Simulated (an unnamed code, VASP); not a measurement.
## Mg2B3 in VASP and in the unnamed code

```xyz
5
Lattice="1.5200 0.8776 7.1421 -1.5200 0.8776 7.1421 0.0000 -1.7551 7.1421" Properties=species:S:1:pos:R:3 pbc="T T T"
Mg    0.0000    0.0000    8.9421
Mg    0.0000    0.0000   12.4843
B     0.0000    0.0000    0.0000
B     0.0000    0.0000    3.5594
B     0.0000    0.0000   17.8670
```

Change from the starting cell: species swapped into the Bi2Se3 type (R-3m, No. 166).

Alike in both runs: functional PBE; k mesh 6 × 6 × 6; occupations gaussian, width 0.1 eV; no spin polarisation.

The unnamed code relaxed the structure, and its values are those at the end. VASP's run is a single point on that final structure, the one shown.

|  | VASP | unnamed code |
| --- | --- | --- |
| version | VASP 6.6.1 | unnamed code |
| potentials or method | VASP PAW PBE potentials, release 64 (Mg, B) | scalar-relativistic, plane waves, PAW |
| plane-wave cutoff (eV) | 520 | 420 |
| valence electrons in the cell | 13 | 29 |

```csv
,VASP,unnamed code,unnamed code less VASP
gap on the k mesh at the Fermi level (eV),none,none,-
pressure (GPa),-0.3,-0.1,+0.20
rms of the force components (eV/Å),0.004,0.003,-0.0007
```

A gap of «none» marks a metal or a gap that the smearing closes. VASP's potentials hold 13 valence electrons a cell and the unnamed code's 29, so a difference there can come from the potentials and not from the codes.

The k mesh is coarse, so the values compare programs but aren't converged.

How long it took:

- unnamed code: 18 s of wall time on 1 thread of an Arm Neoverse V2, started by `dft run input.yaml --threads 1 --pin off --max-ram 2560MiB --backend cpu --events-out ev --progress --plain --runs-dir out`.

Each run was timed once on a host shared with other jobs, which can slow it. The unnamed code's time covers its whole relaxation, of 11 steps. The unnamed code was a development build. These times show the scale of the cost.
